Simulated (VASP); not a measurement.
Input of a VASP 6.6.1 run:

INCAR

```
PREC = Accurate
ENCUT = 500
EDIFF = 1E-6
ISMEAR = -1
SIGMA = 0.05
LREAL = F
LASPH = T
NELM = 120
ALGO = Normal
ISIF = 2
LWAVE = F
LCHARG = T
GGA = PS
LELF = T
LVHAR = T
NBANDS = 11
GGA_COMPAT = F
```

File KPOINTS:

```
regular mesh
0
Gamma
  8 8 8
```

The input POSCAR:

```
AlAs
1.0
    0.0000000000      2.8491449171      2.8491449171
    2.8491449171      0.0000000000      2.8491449171
    2.8491449171      2.8491449171      0.0000000000
As Al
1 1
Direct
    0.7500000000      0.7500000000      0.7500000000
    0.0000000000      0.0000000000      0.0000000000
```

Potentials or basis: VASP PAW PBE potentials, release 64 (As, Al).

Launch:

```bash
$ cat potpaw_PBE.64/As/POTCAR potpaw_PBE.64/Al/POTCAR > POTCAR
$ mpirun -np 1 vasp_std > vasp.out
```

**Question.** What does it give for the band gap on the k mesh?

**Answer.** 1.35 eV, indirect (least direct gap 1.83 eV).

**Question.** What does it give for the pressure?

**Answer.** -0.6 GPa.

Caveat: the PAW data sets were made with another functional, which shifts forces and pressure a little. A k mesh can miss the band edges.

Timing: the PBEsol single point behind this (2 atoms in its input) took 15 s (wall time) on one MPI rank of Intel Xeon 6975P-C. The host was shared, so the time is rough.
